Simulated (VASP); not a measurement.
# Cr (Fd-3m) in VASP: further runs

Cr is run at these levels: PBE; tasks: single point.

Program: VASP 6.6.1. These are calculated values, not measurements. Logs are shortened: lines on timing, memory, paths and dates and some standing lists are left out, and cuts for length are marked.

### Step 1. The cell of the first run

Symmetry: Fd-3m, No. 227, cubic system. Conventional cell: a = 5.164 Å, b = 5.164 Å, c = 5.164 Å, α = 90.00°, β = 90.00°, γ = 90.00°. Within 3.0 Å of Cr (site symmetry -43m) lie 4 Cr at 2.24 Å.

This isn't the form of Cr at room conditions, which is bcc.

### Step 2. Single point, PBE

The input, INCAR:

```
SYSTEM = Cr
PREC = Accurate
ENCUT = 500
EDIFF = 1E-6
ISMEAR = -1
SIGMA = 0.06122561905347299
LREAL = .FALSE.
LASPH = .TRUE.
NELM = 120
ALGO = Normal
ISIF = 2
LWAVE = .FALSE.
LCHARG = .FALSE.
GGA = PE
NBANDS = 19
GGA_COMPAT = .FALSE.
```

The input, KPOINTS:

```
regular mesh
0
G
  37 37 37
  0 0 0
```

The input, POSCAR:

```
Cr
1.0
    0.0000000000      2.5818073589      2.5818073589
    2.5818073589      0.0000000000      2.5818073589
    2.5818073589      2.5818073589      0.0000000000
Cr
2
Direct
    0.0000000000      0.0000000000      0.0000000000
    0.2500000000      0.2500000000      0.2500000000
```

Potentials or basis: VASP PAW PBE potentials, release 64 (Cr_pv).

The run is started by

```
$ cat potpaw_PBE.64/Cr_pv/POTCAR > POTCAR
$ mpirun -np 1 vasp_std > vasp.out
```

OUTCAR:

```text
SYSTEM = Cr
   PREC = Accurate
   ENCUT = 500
   EDIFF = 1E-6
   ISMEAR = -1
   LREAL = .FALSE.
   LASPH = .TRUE.
   NELM = 120
   ISIF = 2
   GGA = PE

 ion  position               nearest neighbor table
   1  0.000  0.000  0.000-   2 2.24   2 2.24   2 2.24   2 2.24
   2  0.250  0.250  0.250-   1 2.24   1 2.24   1 2.24   1 2.24

  LATTYP: Found a face centered cubic cell.
 ALAT       =     5.1636147178

  Lattice vectors:

 A1 = (   0.0000000000,   2.5818073589,   2.5818073589)
 A2 = (   2.5818073589,   0.0000000000,   2.5818073589)
 A3 = (   2.5818073589,   2.5818073589,   0.0000000000)

Analysis of symmetry for initial positions (statically):
=====================================================================
 Subroutine PRICEL returns:
 Original cell was already a primitive cell.

 Routine SETGRP: Setting up the symmetry group for a
 face centered cubic supercell.

 Subroutine GETGRP returns: Found 48 space group operations
 (whereof 24 operations were pure point group operations)
 out of a pool of 48 trial point group operations.

The static configuration has the point symmetry T_d .
 The point group associated with its full space group is O_h .

Analysis of symmetry for dynamics (positions and initial velocities):
=====================================================================
 Subroutine PRICEL returns:
 Original cell was already a primitive cell.

 Routine SETGRP: Setting up the symmetry group for a
 face centered cubic supercell.

 Subroutine GETGRP returns: Found 48 space group operations
 (whereof 24 operations were pure point group operations)
 out of a pool of 48 trial point group operations.

The dynamic configuration has the point symmetry T_d .
 The point group associated with its full space group is O_h .

 Subroutine INISYM returns: Found 48 space group operations
 (whereof 24 operations are pure point group operations),
 and found     1 'primitive' translations

----------------------------------------------------------------------------------------

                                     Primitive cell

  volume of cell :      34.4193

  direct lattice vectors                    reciprocal lattice vectors
     0.000000000  2.581807359  2.581807359    -0.193662784  0.193662784  0.193662784
     2.581807359  0.000000000  2.581807359     0.193662784 -0.193662784  0.193662784
     2.581807359  2.581807359  0.000000000     0.193662784  0.193662784 -0.193662784

  length of vectors
     3.651226982  3.651226982  3.651226982     0.335433781  0.335433781  0.335433781

  position of ions in fractional coordinates (direct lattice)
     0.000000000  0.000000000  0.000000000
     0.250000000  0.250000000  0.250000000

  ion indices of the primitive-cell ions
   primitive index   ion index
                 1           1
                 2           2

----------------------------------------------------------------------------------------

 KPOINTS: regular mesh

Automatic generation of k-mesh.
 Grid dimensions read from file:
 generate k-points for:   37   37   37

 Generating k-lattice:

  Cartesian coordinates                     Fractional coordinates (reciprocal lattice)
    -0.005234129  0.005234129  0.005234129     0.027027027  0.000000000  0.000000000
     0.005234129 -0.005234129  0.005234129     0.000000000  0.027027027  0.000000000
     0.005234129  0.005234129 -0.005234129     0.000000000  0.000000000  0.027027027

  Length of vectors
     0.009065778  0.009065778  0.009065778

  Shift w.r.t. Gamma in fractional coordinates (k-lattice)
     0.000000000  0.000000000  0.000000000

 Subroutine IBZKPT returns following result:
 ===========================================

 Found   1330 irreducible k-points:

 Following reciprocal coordinates:
            Coordinates               Weight
  0.000000  0.000000  0.000000      1.000000
  0.027027  0.000000  0.000000      8.000000
  0.054054  0.000000  0.000000      8.000000
  0.081081  0.000000  0.000000      8.000000
  0.108108  0.000000  0.000000      8.000000
  0.135135  0.000000  0.000000      8.000000
[... 16 lines left out ...]
  0.108108  0.027027  0.000000     24.000000
  0.135135  0.027027  0.000000     24.000000
 [... further k-points ...]
   k-points           NKPTS =   1330   k-points in BZ     NKDIM =   1330   number of bands    NBANDS=     19
   number of dos      NEDOS =    301   number of ions     NIONS =      2
   total plane-waves  NPLWV =  21952
   dimension x,y,z NGX =    28 NGY =   28 NGZ =   28
   dimension x,y,z NGXF=    56 NGYF=   56 NGZF=   56
   ions per type =               2
   NGX,Y,Z   is equivalent  to a cutoff of  12.75, 12.75, 12.75 a.u.
   NGXF,Y,Z  is equivalent  to a cutoff of  25.50, 25.50, 25.50 a.u.
 SYSTEM =  Cr
   PREC   = accura    normal or accurate (medium, high low for compatibility)
   ISTART =      0    job   : 0-new  1-cont  2-samecut
   ICHARG =      2    charge: 1-file 2-atom 10-const
   ISPIN  =      1    spin polarized calculation?
   LNONCOLLINEAR =      F non collinear calculations
   LSORBIT =      F    spin-orbit coupling
   LASPH  =      T    aspherical Exc in radial PAW
   ENCUT  =  500.0 eV  36.75 Ry    6.06 a.u.   6.66  6.66  6.66*2*pi/ulx,y,z
   NELM   =    120;   NELMIN=  2; NELMDL= -5     # of ELM steps
   EDIFF  = 0.1E-05   stopping-criterion for ELM
   LREAL  =      F    real-space projection
   EDIFFG = 0.1E-04   stopping-criterion for IOM
   NSW    =      0    number of steps for IOM
   IBRION =     -1    ionic relax: 0-MD 1-quasi-New 2-CG
   NFREE  =      0    steps in history (QN), initial steepest desc. (CG)
   ISIF   =      2    stress and relaxation
   ISYM   =      2    0-nonsym 1-usesym 2-fastsym
   POTIM  = 0.5000    time-step for ionic-motion
   TEBEG  =    0.0;   TEEND  =   0.0 temperature during run
   PSTRESS=    0.0 pullay stress
   NELECT =      24.0000    total number of electrons
   NUPDOWN=      -1.0000    fix difference up-down
   EMIN   =  10.00;   EMAX   =-10.00  energy-range for DOS
   EFERMI =   0.00;   METHOD = LEGACY
   ISMEAR =    -1;   SIGMA  =   0.06  broadening in eV -4-tet -1-fermi 0-gaus
   EFERMI_NEDOS =   21; number of points for ismear=-14 and -15
   IALGO  =     38    algorithm
   IMIX   =      4    mixing-type and parameters
     AMIX     =   0.40;   BMIX     =  1.00
     AMIX_MAG =   1.60;   BMIX_MAG =  1.00
  volume/ion in A,a.u.               =      17.21       116.14
  Fermi-wavevector in a.u.,A,eV,Ry     =   1.451704  2.743323 28.673524  2.107445
  Thomas-Fermi vector in A             =   2.569171
   LORBIT       =      0    0 simple, 1 ext, 2 COOP (PROOUT), +10 PAW based schemes
   GGA     = PE    functional components
   LHFCALC =     F    Hartree Fock is set to
   AEXX    =    0.0000 exact exchange contribution
   IVDW    =     0    specifies the selected vdW correction
   LEPSILON=     F    determine dielectric tensor
   LRPA    =     F    only Hartree local field effects (RPA)
 non-spin polarized calculation
  energy-cutoff  :      500.00
  volume of cell :       34.42
 maximum number of plane-waves:       897
   NGX = 13   NGY = 13   NGZ = 13

 number of electron      23.9999979 magnetization

 Free energy of the ion-electron system (eV)
  ---------------------------------------------------
  ext. energy  EPLUGINS =         0.00000000
  ---------------------------------------------------
  free energy    TOTEN  =       -14.72915164 eV

  energy without entropy =      -14.67523183  energy(sigma->0) =      -14.70219173

 E-fermi :   5.8571     XC(G=0): -11.1262

 val. band max:        5.8565782865   @ k =  -0.3784   0.2973   0.0270
 cond. band min:       5.8571864721   @ k =   0.4865   0.1351   0.0270
 fundamental gap:      0.0006081855
 Fermi energy:         5.8571210339

 k-point     1 :       0.0000    0.0000    0.0000
  band No.  band energies     occupation
      1     -36.7663      2.00000
      2     -36.7663      2.00000
      3     -36.7663      2.00000
      4     -36.0444      2.00000
      5     -36.0444      2.00000
      6     -36.0444      2.00000
[... 11 lines left out ...]
     18      14.1785      0.00000
     19      14.1793      0.00000

 k-point     2 :       0.0270    0.0000    0.0000
  band No.  band energies     occupation
      1     -36.7670      2.00000
      2     -36.7670      2.00000
      3     -36.7663      2.00000
      4     -36.0445      2.00000
      5     -36.0437      2.00000
      6     -36.0437      2.00000
[... 11 lines left out ...]
     18      14.1785      0.00000
     19      14.1793      0.00000

 k-point     3 :       0.0541    0.0000    0.0000
  band No.  band energies     occupation
      1     -36.7690      2.00000
      2     -36.7690      2.00000
      3     -36.7663      2.00000
      4     -36.0449      2.00000
      5     -36.0416      2.00000
      6     -36.0416      2.00000
[... 11 lines left out ...]
     18      14.1785      0.00000
     19      14.1794      0.00000

 k-point     4 :       0.0811    0.0000    0.0000
  band No.  band energies     occupation
      1     -36.7723      2.00000
      2     -36.7723      2.00000
      3     -36.7663      2.00000
      4     -36.0456      2.00000
      5     -36.0382      2.00000
      6     -36.0382      2.00000
[... 11 lines left out ...]
     18      14.1785      0.00000
     19      14.1794      0.00000

 k-point     5 :       0.1081    0.0000    0.0000
  band No.  band energies     occupation
      1     -36.7768      2.00000
      2     -36.7768      2.00000
      3     -36.7663      2.00000
      4     -36.0465      2.00000
      5     -36.0337      2.00000
      6     -36.0337      2.00000
[... 11 lines left out ...]
     18      14.1784      0.00000
     19      14.1793      0.00000
[... 334 lines left out ...]
      2     -36.7698      2.00000
      3     -36.7641      2.00000
      4     -36.0470      2.00000
      5     -36.0409      2.00000
      6     -36.0405      2.00000
[... 11 lines left out ...]
     18      14.1785      0.00000
     19      14.1794      0.00000

 k-point    22 :       0.0811    0.0270    0.0000
  band No.  band energies     occupation
      1     -36.7735      2.00000
      2     -36.7726      2.00000
      3     -36.7636      2.00000
      4     -36.0480      2.00000
      5     -36.0381      2.00000
      6     -36.0371      2.00000
[... 11 lines left out ...]
     18      14.1785      0.00000
     19      14.1794      0.00000

 k-point    23 :       0.1081    0.0270    0.0000
  band No.  band energies     occupation
      1     -36.7781      2.00000
      2     -36.7764      2.00000
      3     -36.7633      2.00000
      4     -36.0491      2.00000
      5     -36.0343      2.00000
      6     -36.0325      2.00000
[... 11 lines left out ...]
     18      14.1784      0.00000
     19      14.1793      0.00000

 k-point    24 :       0.1351    0.0270    0.0000
  band No.  band energies     occupation
      1     -36.7836      2.00000
      2     -36.7813      2.00000
      3     -36.7631      2.00000
      4     -36.0503      2.00000
      5     -36.0294      2.00000
      6     -36.0269      2.00000
[... 11 lines left out ...]
     18      14.1783      0.00000
     19      14.1793      0.00000

 [... further k-points ...]

------------------------ aborting loop because EDIFF is reached ----------------------------------------

  FORCE on cell =-STRESS in cart. coord.  units (eV):
  Direction    XX          YY          ZZ          XY          YZ          ZX
  --------------------------------------------------------------------------------------
  -------------------------------------------------------------------------------------
  Total       -0.8011540     -0.8011540     -0.8011540      0.0000000      0.0000000      0.0000000
  in kB      -37.2928077    -37.2928077    -37.2928077      0.0000000      0.0000000      0.0000000
  external PRESSURE =     -37.2928077 kB  Pullay stress =       0.0000000 kB

 VOLUME and BASIS-vectors are now :
 -----------------------------------------------------------------------------
  energy-cutoff  :      500.00
  volume of cell :       34.42
      direct lattice vectors                 reciprocal lattice vectors
     0.000000000  2.581807359  2.581807359    -0.193662784  0.193662784  0.193662784
     2.581807359  0.000000000  2.581807359     0.193662784 -0.193662784  0.193662784
     2.581807359  2.581807359  0.000000000     0.193662784  0.193662784 -0.193662784

 POSITION                                       TOTAL-FORCE (eV/Angst)
 -----------------------------------------------------------------------------------
      0.00000      0.00000      0.00000         0.000000      0.000000     -0.000000
      1.29090      1.29090      1.29090        -0.000000     -0.000000      0.000000
 -----------------------------------------------------------------------------------
    total drift:                                0.000000      0.000000      0.000000

  FREE ENERGIE OF THE ION-ELECTRON SYSTEM (eV)
  ---------------------------------------------------
  free  energy   TOTEN  =       -14.7291516426 eV

  energy  without entropy=      -14.6752318273  energy(sigma->0) =      -14.70219173
```

Wall time 14 min (1 thread of Oxide Virtual Turin-like, shared host); peak memory 0.67 GiB.

Results:

* Free energy: -14.7292 eV
* Pressure: -3.7 GPa
* Band gap on the k mesh: zero (bands 12 and 13 overlap by 0.60 eV)

Levels at points of the mesh, in eV from the Fermi level:
| k point | band 9 | band 10 | band 11 | band 12 | band 13 | band 14 | band 15 | band 16 |
| --- | --- | --- | --- | --- | --- | --- | --- | --- |
| (0.00, 0.00, 0.00) | -1.41 | -1.00 | -1.00 | -1.00 | 1.04 | 1.04 | 1.04 | 2.99 |

Caveat: the cell stands under tension; the run has no spin polarisation.

### Step 3. Single point, PBE

This run uses another cell than the first one, of 15.89 Å³/atom.

The input, INCAR:

```
PREC = Accurate
ENCUT = 500
EDIFF = 1E-6
ISMEAR = -1
SIGMA = 0.06122561905347299
LREAL = F
LASPH = T
NELM = 120
ALGO = Normal
ISIF = 2
LWAVE = F
LCHARG = F
GGA = PE
NBANDS = 19
GGA_COMPAT = F
```

The input, KPOINTS:

```
regular mesh
0
Gamma
  37 37 37
```

The input, POSCAR:

```
Cr
1.0
    0.0000000000      2.5138332460      2.5138332460
    2.5138332460      0.0000000000      2.5138332460
    2.5138332460      2.5138332460      0.0000000000
Cr
2
Direct
    0.0000000000      0.0000000000      0.0000000000
    0.2500000000      0.2500000000      0.2500000000
```

Potentials or basis: VASP PAW PBE potentials, release 64 (Cr_pv).

The run is started by

```
$ cat potpaw_PBE.64/Cr_pv/POTCAR > POTCAR
$ mpirun -np 1 vasp_std > vasp.out
```

Wall time 8.3 min (1 thread of Oxide Virtual Turin-like, shared host); peak memory 0.65 GiB.

Results (log left out):

| Item | Value |
| --- | --- |
| Free energy | -14.7233 eV |
| Pressure | 4.7 GPa |
| Band gap on the k mesh | zero (bands 12 and 13 overlap by 0.62 eV) |

Levels at points of the mesh, in eV from the Fermi level:
```
           k point  band 10  band 11  band 12  band 13  band 14  band 15
(0.00, 0.00, 0.00)    -1.11    -1.11    -1.11     1.10     1.10     1.10
```

Caveat: the cell stands under pressure; the run has no spin polarisation.

### Step 4. Single point, PBE

This run uses another cell than the first one, of 15.55 Å³/atom.

The input, INCAR:

```
ALGO = Normal
EDIFF = 1E-6
ENCUT = 500
GGA = PE
GGA_COMPAT = False
ISIF = 2
ISMEAR = -1
LASPH = True
LCHARG = False
LREAL = False
LWAVE = False
NBANDS = 19
NELM = 120
PREC = Accurate
SIGMA = 0.06122561905347299
```

The input, KPOINTS:

```
k-points
0
Gamma
  37 37 37
```

The input, POSCAR:

```
Cr
1.0
    0.0000000000      2.4962534174      2.4962534174
    2.4962534174      0.0000000000      2.4962534174
    2.4962534174      2.4962534174      0.0000000000
Cr
2
Direct
    0.0000000000      0.0000000000      0.0000000000
    0.2500000000      0.2500000000      0.2500000000
```

The run is started by

```
$ cat potpaw_PBE.64/Cr_pv/POTCAR > POTCAR
$ mpirun -np 1 vasp_std > vasp.out
```

It took 11 min on 1 thread of Oxide Virtual Turin-like, shared host; peak memory 0.62 GiB.

Results (log left out):

```yaml
Free_energy: -14.6978 eV
Pressure: 7.4 GPa
Band_gap_on_the_k_mesh: zero (bands 12 and 13 overlap by 0.63 eV)
```

Levels at points of the mesh, in eV from the Fermi level:
```tsv
k point	band 10	band 11	band 12	band 13	band 14	band 15
(0.00, 0.00, 0.00)	-1.14	-1.14	-1.14	1.12	1.12	1.12
```

Caveat: the cell stands under pressure; the run has no spin polarisation. Spin polarisation is off, so any magnetic state and its effect on volume and gap are missing.

### Step 5. Single point, PBE

This run uses another cell than the first one, of 16.55 Å³/atom.

The input, INCAR:

```
SYSTEM = Cr
PREC = Accurate ; ENCUT = 500
EDIFF = 1E-6 ; ISMEAR = -1
SIGMA = 0.06122561905347299 ; LREAL = .FALSE.
LASPH = .TRUE. ; NELM = 120
ALGO = Normal ; ISIF = 2
LWAVE = .FALSE. ; LCHARG = .FALSE.
GGA = PE ; NBANDS = 19
GGA_COMPAT = .FALSE.
```

The input, KPOINTS:

```
Automatic mesh
0
G
  37 37 37
  0 0 0
```

The input, POSCAR:

```
Cr
1.0
    0.0000000000      2.5482735976      2.5482735976
    2.5482735976      0.0000000000      2.5482735976
    2.5482735976      2.5482735976      0.0000000000
Cr
2
Direct
    0.0000000000      0.0000000000      0.0000000000
    0.2500000000      0.2500000000      0.2500000000
```

The run is started by

```
$ cat potpaw_PBE.64/Cr_pv/POTCAR > POTCAR
$ mpirun -np 1 vasp_std > vasp.out
```

Wall time 12 min (1 thread of Oxide Virtual Turin-like, shared host); peak memory 0.65 GiB.

It converged, with:

```yaml
Free_energy: -14.7436 eV
Pressure: 0.1 GPa
Band_gap_on_the_k_mesh: zero (bands 12 and 13 overlap by 0.61 eV)
```

Levels at points of the mesh, in eV from the Fermi level:
| k point | band 8 | band 9 | band 10 | band 11 | band 12 | band 13 | band 14 | band 15 | band 16 | band 17 |
| --- | --- | --- | --- | --- | --- | --- | --- | --- | --- | --- |
| (0.00, 0.00, 0.00) | -1.52 | -1.52 | -1.05 | -1.05 | -1.05 | 1.07 | 1.07 | 1.07 | 3.13 | 3.13 |

Caveat: the run has no spin polarisation. Spin polarisation is off, so any magnetic state and its effect on volume and gap are missing.

### Step 6. Summary

| cell | gap on the mesh (eV) | pressure (GPa) |
| --- | --- | --- |
| a = 3.651 Å, angles 60.0°, 2 atoms | none | -3.7 |
| a = 3.555 Å, angles 60.0°, 2 atoms | none | 4.7 |
| a = 3.530 Å, angles 60.0°, 2 atoms | none | 7.4 |
| a = 3.604 Å, angles 60.0°, 2 atoms | none | 0.1 |

Alike in all rows: task single point; level PBE; potentials or basis VASP PAW PBE potentials, release 64 (Cr_pv); no spin polarisation; k mesh 37 × 37 × 37; cutoff (eV) 500; smearing fermi-dirac 0.0612256 eV.

Caveats: the run has no spin polarisation; the cell stands under pressure (at least some runs); the cell stands under tension (at least some runs).

Absolute energies hang on the potentials; compare differences alone.
